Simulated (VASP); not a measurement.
# PbO (Pm-3m) in VASP: further runs

PbO is run at these levels: PBE-based screened hybrid with 20 % exact exchange, PBE-based screened hybrid with 10 % exact exchange, HSE06; tasks: single point.

All numbers are computed with VASP 6.6.1; they aren't measurements. Logs are shortened: lines on timing, memory, paths and dates and some standing lists are left out, and cuts for length are marked.

## 1. The cell of the first run

It takes space group Pm-3m (No. 221, cubic). Conventional cell: a = 3.179 Å, b = 3.179 Å, c = 3.179 Å, α = 90.00°, β = 90.00°, γ = 90.00°. Pb (site symmetry m-3m) has 8 O at 2.75 Å and 6 Pb at 3.18 Å within 3.6 Å. Within 3.6 Å of O (site symmetry m-3m) lie 8 Pb at 2.75 Å and 6 O at 3.18 Å.

## 2. Single point, PBE-based screened hybrid with 20 % exact exchange

File POSCAR:

```
PbO
1.0
    3.1793716484      0.0000000000      0.0000000000
    0.0000000000      3.1793716484      0.0000000000
    0.0000000000      0.0000000000      3.1793716484
Pb O
1 1
Direct
    0.0000000000      0.0000000000      0.0000000000
    0.5000000000      0.5000000000      0.5000000000
```

File INCAR.step1:

```
PREC = Accurate
ENCUT = 520
EDIFF = 1E-5
ISMEAR = 0
SIGMA = 0.01
LREAL = F
LASPH = T
NELM = 80
ALGO = Normal
ISIF = 2
LWAVE = T
LCHARG = F
NBANDS = 17
GGA = PE
```

File INCAR.step2:

```
PREC = Accurate
ENCUT = 520
EDIFF = 1E-6
ISMEAR = 0
SIGMA = 0.01
LREAL = F
LASPH = T
NELM = 80
ALGO = Normal
ISIF = 2
LWAVE = F
LCHARG = F
GGA = PE
LHFCALC = T
AEXX = 0.2
HFSCREEN = 0.1
PRECFOCK = Normal
NBANDS = 17
ISTART = 1
```

File KPOINTS:

```
Automatic mesh
0
Gamma
  4 4 4
```

Potentials or basis: VASP PAW PBE potentials, release 64 (Pb_d, O).

The run is started by

```console
> cat potpaw_PBE.64/Pb_d/POTCAR potpaw_PBE.64/O/POTCAR > POTCAR
> cp INCAR.step1 INCAR
> mpirun -np 1 vasp_std > vasp.out
> cp INCAR.step2 INCAR
> mpirun -np 1 vasp_std > vasp.out
```

OUTCAR:

```text
PREC = Accurate
   ENCUT = 520
   EDIFF = 1E-6
   ISMEAR = 0
   LREAL = F
   LASPH = T
   NELM = 80
   ISIF = 2
   GGA = PE
   LHFCALC = T
   AEXX = 0.2
   HFSCREEN = 0.1
   PRECFOCK = Normal
   ISTART = 1

 ion  position               nearest neighbor table
   1  0.000  0.000  0.000-   2 2.75   2 2.75   2 2.75   2 2.75   2 2.75   2 2.75   2 2.75   2 2.75

   2  0.500  0.500  0.500-   1 2.75   1 2.75   1 2.75   1 2.75   1 2.75   1 2.75   1 2.75   1 2.75

  LATTYP: Found a simple cubic cell.
 ALAT       =     3.1793716484

  Lattice vectors:

 A1 = (   3.1793716484,   0.0000000000,   0.0000000000)
 A2 = (   0.0000000000,   3.1793716484,   0.0000000000)
 A3 = (   0.0000000000,   0.0000000000,   3.1793716484)

Analysis of symmetry for initial positions (statically):
=====================================================================
 Subroutine PRICEL returns:
 Original cell was already a primitive cell.

 Routine SETGRP: Setting up the symmetry group for a
 simple cubic supercell.

 Subroutine GETGRP returns: Found 48 space group operations
 (whereof 48 operations were pure point group operations)
 out of a pool of 48 trial point group operations.

The static configuration has the point symmetry O_h .

Analysis of symmetry for dynamics (positions and initial velocities):
=====================================================================
 Subroutine PRICEL returns:
 Original cell was already a primitive cell.

 Routine SETGRP: Setting up the symmetry group for a
 simple cubic supercell.

 Subroutine GETGRP returns: Found 48 space group operations
 (whereof 48 operations were pure point group operations)
 out of a pool of 48 trial point group operations.

The dynamic configuration has the point symmetry O_h .

 Subroutine INISYM returns: Found 48 space group operations
 (whereof 48 operations are pure point group operations),
 and found     1 'primitive' translations

----------------------------------------------------------------------------------------

                                     Primitive cell

  volume of cell :      32.1384

  direct lattice vectors                    reciprocal lattice vectors
     3.179371648  0.000000000  0.000000000     0.314527558  0.000000000  0.000000000
     0.000000000  3.179371648  0.000000000     0.000000000  0.314527558  0.000000000
     0.000000000  0.000000000  3.179371648     0.000000000  0.000000000  0.314527558

  length of vectors
     3.179371648  3.179371648  3.179371648     0.314527558  0.314527558  0.314527558

  position of ions in fractional coordinates (direct lattice)
     0.000000000  0.000000000  0.000000000
     0.500000000  0.500000000  0.500000000

  ion indices of the primitive-cell ions
   primitive index   ion index
                 1           1
                 2           2

----------------------------------------------------------------------------------------

 KPOINTS: Automatic mesh

Automatic generation of k-mesh.
 Grid dimensions read from file:
 generate k-points for:    4    4    4

 Generating k-lattice:

  Cartesian coordinates                     Fractional coordinates (reciprocal lattice)
     0.078631889  0.000000000  0.000000000     0.250000000  0.000000000  0.000000000
     0.000000000  0.078631889  0.000000000     0.000000000  0.250000000  0.000000000
     0.000000000  0.000000000  0.078631889     0.000000000  0.000000000  0.250000000

  Length of vectors
     0.078631889  0.078631889  0.078631889

  Shift w.r.t. Gamma in fractional coordinates (k-lattice)
     0.000000000  0.000000000  0.000000000

 Subroutine IBZKPT returns following result:
 ===========================================

 Found     10 irreducible k-points:

 Following reciprocal coordinates:
            Coordinates               Weight
  0.000000  0.000000  0.000000      1.000000
  0.250000  0.000000  0.000000      6.000000
  0.500000  0.000000  0.000000      3.000000
  0.250000  0.250000  0.000000     12.000000
  0.500000  0.250000  0.000000     12.000000
  0.500000  0.500000  0.000000      3.000000
  0.250000  0.250000  0.250000      8.000000
  0.500000  0.250000  0.250000     12.000000
  0.500000  0.500000  0.250000      6.000000
  0.500000  0.500000  0.500000      1.000000
   k-points           NKPTS =     10   k-points in BZ     NKDIM =     64   number of bands    NBANDS=     17
   number of dos      NEDOS =    301   number of ions     NIONS =      2
   total plane-waves  NPLWV =  13824
   dimension x,y,z NGX =    24 NGY =   24 NGZ =   24
   dimension x,y,z NGXF=    48 NGYF=   48 NGZF=   48
   ions per type =               1   1
   NGX,Y,Z   is equivalent  to a cutoff of  12.55, 12.55, 12.55 a.u.
   NGXF,Y,Z  is equivalent  to a cutoff of  25.10, 25.10, 25.10 a.u.
 SYSTEM =  unknown system
   PREC   = accura    normal or accurate (medium, high low for compatibility)
   ISTART =      1    job   : 0-new  1-cont  2-samecut
   ICHARG =      0    charge: 1-file 2-atom 10-const
   ISPIN  =      1    spin polarized calculation?
   LNONCOLLINEAR =      F non collinear calculations
   LSORBIT =      F    spin-orbit coupling
   LASPH  =      T    aspherical Exc in radial PAW
   ENCUT  =  520.0 eV  38.22 Ry    6.18 a.u.   5.91  5.91  5.91*2*pi/ulx,y,z
   NELM   =     80;   NELMIN=  2; NELMDL=  0     # of ELM steps
   EDIFF  = 0.1E-05   stopping-criterion for ELM
   LREAL  =      F    real-space projection
   EDIFFG = 0.1E-04   stopping-criterion for IOM
   NSW    =      0    number of steps for IOM
   IBRION =     -1    ionic relax: 0-MD 1-quasi-New 2-CG
   NFREE  =      0    steps in history (QN), initial steepest desc. (CG)
   ISIF   =      2    stress and relaxation
   ISYM   =      3    0-nonsym 1-usesym 2-fastsym
   POTIM  = 0.5000    time-step for ionic-motion
   TEBEG  =    0.0;   TEEND  =   0.0 temperature during run
   PSTRESS=    0.0 pullay stress
   NELECT =      20.0000    total number of electrons
   NUPDOWN=      -1.0000    fix difference up-down
   EMIN   =  10.00;   EMAX   =-10.00  energy-range for DOS
   EFERMI =   0.00;   METHOD = LEGACY
   ISMEAR =     0;   SIGMA  =   0.01  broadening in eV -4-tet -1-fermi 0-gaus
   EFERMI_NEDOS =   21; number of points for ismear=-14 and -15
   IALGO  =     38    algorithm
   IMIX   =      1    mixing-type and parameters
     AMIX     =   0.40;   BMIX     =  1.00
     AMIX_MAG =   1.60;   BMIX_MAG =  1.00
  volume/ion in A,a.u.               =      16.07       108.44
  Fermi-wavevector in a.u.,A,eV,Ry     =   1.397688  2.641247 26.579408  1.953531
  Thomas-Fermi vector in A             =   2.520920
   LORBIT       =      0    0 simple, 1 ext, 2 COOP (PROOUT), +10 PAW based schemes
   GGA     = PE    functional components
   LHFCALC =     T    Hartree Fock is set to
   PRECFOCK=normal    Normal, Fast or Accurate (Low or Medium for compatibility)
   ENCUT4O =  -1.0   cutoff for four orbital integrals eV
   NKREDX  =     1    reduce k-point grid by
   NKREDY  =     1    reduce k-point grid by
   NKREDZ  =     1    reduce k-point grid by
   AEXX    =    0.2000 exact exchange contribution
   HFSCREEN=    0.1000 screening length (either q_TF or 0.3 A-1)
   HFSCREENC=   0.1000 screening length for correlation (either q_TF or 0.3 A-1)
   ENCUTFOCK=  -1.0 apply spherical cutoff to Coloumb kernel
   IVDW    =     0    specifies the selected vdW correction
   LEPSILON=     F    determine dielectric tensor
   LRPA    =     F    only Hartree local field effects (RPA)
 non-spin polarized calculation
 Gauss-broadening in eV      SIGMA  =   0.01
  energy-cutoff  :      520.00
  volume of cell :       32.14
 maximum number of plane-waves:       912
 NGX is ok and might be reduce to    24

 number of electron      19.9999997 magnetization

 Free energy of the ion-electron system (eV)
  ---------------------------------------------------
  ext. energy  EPLUGINS =         0.00000000
  ---------------------------------------------------
  free energy    TOTEN  =       -11.94451966 eV

  energy without entropy =      -11.94451966  energy(sigma->0) =      -11.94451966

 E-fermi :   6.7394     XC(G=0):  -9.5552

 val. band max:        6.6438971174   @ k =   0.5000   0.0000   0.0000
 cond. band min:       7.3008787846   @ k =   0.5000   0.0000   0.0000
 fundamental gap:      0.6569816672
 Fermi energy:         6.7393983770

 k-point     1 :       0.0000    0.0000    0.0000
  band No.  band energies     occupation
      1     -12.2641      2.00000
      2     -11.5137      2.00000
      3     -11.5137      2.00000
      4     -10.8068      2.00000
      5     -10.8068      2.00000
      6     -10.8068      2.00000
[... 9 lines left out ...]
     16      25.6164      0.00000
     17      26.9748      0.00000

 k-point     2 :       0.2500    0.0000    0.0000
  band No.  band energies     occupation
      1     -11.9181      2.00000
      2     -11.4948      2.00000
      3     -11.2694      2.00000
      4     -10.9080      2.00000
      5     -10.9080      2.00000
      6     -10.7985      2.00000
[... 9 lines left out ...]
     16      23.5932      0.00000
     17      26.3281      0.00000

 k-point     3 :       0.5000    0.0000    0.0000
  band No.  band energies     occupation
      1     -11.5131      2.00000
      2     -11.4759      2.00000
      3     -11.0476      2.00000
      4     -11.0068      2.00000
      5     -11.0068      2.00000
      6     -10.7902      2.00000
[... 9 lines left out ...]
     16      25.1038      0.00000
     17      25.2585      0.00000

 k-point     4 :       0.2500    0.2500    0.0000
  band No.  band energies     occupation
      1     -11.9217      2.00000
      2     -11.3750      2.00000
      3     -11.1102      2.00000
      4     -10.9004      2.00000
      5     -10.8861      2.00000
      6     -10.6946      2.00000
[... 9 lines left out ...]
     16      24.2018      0.00000
     17      25.2371      0.00000
[... 63 lines left out ...]
      1     -11.8880      2.00000
      2     -11.1283      2.00000
      3     -11.0777      2.00000
      4     -10.9995      2.00000
      5     -10.8130      2.00000
      6     -10.3073      2.00000
[... 9 lines left out ...]
     16      22.9872      0.00000
     17      27.0794      0.00000

 k-point     9 :       0.5000    0.5000    0.2500
  band No.  band energies     occupation
      1     -11.8817      2.00000
      2     -11.1115      2.00000
      3     -11.1115      2.00000
      4     -10.9432      2.00000
      5     -10.6329      2.00000
      6     -10.2927      2.00000
[... 9 lines left out ...]
     16      21.9248      0.00000
     17      28.9956      0.00000

 k-point    10 :       0.5000    0.5000    0.5000
  band No.  band energies     occupation
      1     -11.2515      2.00000
      2     -11.2515      2.00000
      3     -11.2515      2.00000
      4     -10.8986      2.00000
      5     -10.6271      2.00000
      6     -10.6271      2.00000
[... 9 lines left out ...]
     16      21.5063      0.00000
     17      27.1800      0.00000

------------------------ aborting loop because EDIFF is reached ----------------------------------------

  FORCE on cell =-STRESS in cart. coord.  units (eV):
  Direction    XX          YY          ZZ          XY          YZ          ZX
  --------------------------------------------------------------------------------------
  -------------------------------------------------------------------------------------
  Total       -0.1515411     -0.1515411     -0.1515411      0.0000000      0.0000000      0.0000000
  in kB       -7.5546996     -7.5546996     -7.5546996      0.0000000      0.0000000      0.0000000
  external PRESSURE =      -7.5546996 kB  Pullay stress =       0.0000000 kB

 VOLUME and BASIS-vectors are now :
 -----------------------------------------------------------------------------
  energy-cutoff  :      520.00
  volume of cell :       32.14
      direct lattice vectors                 reciprocal lattice vectors
     3.179371648  0.000000000  0.000000000     0.314527558  0.000000000  0.000000000
     0.000000000  3.179371648  0.000000000     0.000000000  0.314527558  0.000000000
     0.000000000  0.000000000  3.179371648     0.000000000  0.000000000  0.314527558

 POSITION                                       TOTAL-FORCE (eV/Angst)
 -----------------------------------------------------------------------------------
      0.00000      0.00000      0.00000         0.000000      0.000000      0.000000
      1.58969      1.58969      1.58969         0.000000      0.000000      0.000000
 -----------------------------------------------------------------------------------
    total drift:                                0.000001      0.000001      0.000001

  FREE ENERGIE OF THE ION-ELECTRON SYSTEM (eV)
  ---------------------------------------------------
  free  energy   TOTEN  =       -11.9445196644 eV

  energy  without entropy=      -11.9445196644  energy(sigma->0) =      -11.94451966
```

Run time: 2.6 min. Hardware: 1 thread of Intel Xeon 6975P-C (Granite Rapids), shared host; peak memory 0.25 GiB.

What came out:

* Free energy: -11.9445 eV
* Pressure: -0.8 GPa
* Band gap on the k mesh: 0.66 eV

Caveat: the k points lie up to 0.49 Å⁻¹ apart; the structure was generated, so it needn't be the stable form of PbO; the PAW data sets were made with another functional, which shifts forces and pressure a little; spin-orbit coupling is left out, which moves the levels of the heavy elements.

## 3. Single point, PBE-based screened hybrid with 10 % exact exchange

POSCAR is that of step 2.

File INCAR.step1:

```
SYSTEM = PbO
ALGO = Normal
EDIFF = 1E-5
ENCUT = 520
GGA = PE
ISIF = 2
ISMEAR = 0
LASPH = .True.
LCHARG = .False.
LREAL = .False.
LWAVE = .True.
NBANDS = 17
NELM = 100
PREC = Accurate
SIGMA = 0.01
```

File INCAR.step2:

```
SYSTEM = PbO
AEXX = 0.1
ALGO = Normal
EDIFF = 1E-7
ENCUT = 520
GGA = PE
HFSCREEN = 0.5
ISIF = 2
ISMEAR = 0
ISTART = 1
LASPH = .True.
LCHARG = .False.
LHFCALC = .True.
LREAL = .False.
LWAVE = .False.
NBANDS = 17
NELM = 100
PREC = Accurate
PRECFOCK = Normal
SIGMA = 0.01
```

File KPOINTS:

```
k-points
0
Gamma
  4 4 4
  0 0 0
```

Potentials or basis: VASP PAW PBE potentials, release 64 (Pb_d, O).

The run is started by

```console
> cat potpaw_PBE.64/Pb_d/POTCAR potpaw_PBE.64/O/POTCAR > POTCAR
> cp INCAR.step1 INCAR
> mpirun -np 1 vasp_std > vasp.out
> cp INCAR.step2 INCAR
> mpirun -np 1 vasp_std > vasp.out
```

It took 2.3 min on 1 thread of Intel Xeon 6975P-C (Granite Rapids), shared host; peak memory 0.25 GiB.

It converged, with:

| Property | Result |
| --- | --- |
| Free energy | -10.2430 eV |
| Pressure | 1.7 GPa |
| Band gap on the k mesh | 0.65 eV |

Levels at points of the mesh, in eV from the valence-band top:
```csv
k point,band 6,band 7,band 8,band 9,band 10,band 11,band 12,band 13,band 14,band 15
"(0.00, 0.00, 0.00)",-16.35,-8.15,-1.61,-1.61,-1.61,9.28,9.28,9.28,10.30,10.30
"(0.50, 0.00, 0.00)",-16.33,-8.96,-0.79,-0.79,0.00,0.65,8.44,8.44,11.59,13.92
"(0.50, 0.50, 0.00)",-15.49,-5.61,-4.42,-4.42,-0.79,4.48,4.48,10.40,11.46,16.88
"(0.50, 0.50, 0.50)",-16.18,-2.93,-2.08,-2.08,-2.08,1.19,1.19,1.19,14.02,14.02
```

Caveat: the k points lie up to 0.49 Å⁻¹ apart; the structure was generated, so it needn't be the stable form of PbO; the PAW data sets were made with another functional, which shifts forces and pressure a little; spin-orbit coupling is left out, which moves the levels of the heavy elements.

(Part 1 of 2 ends here.)
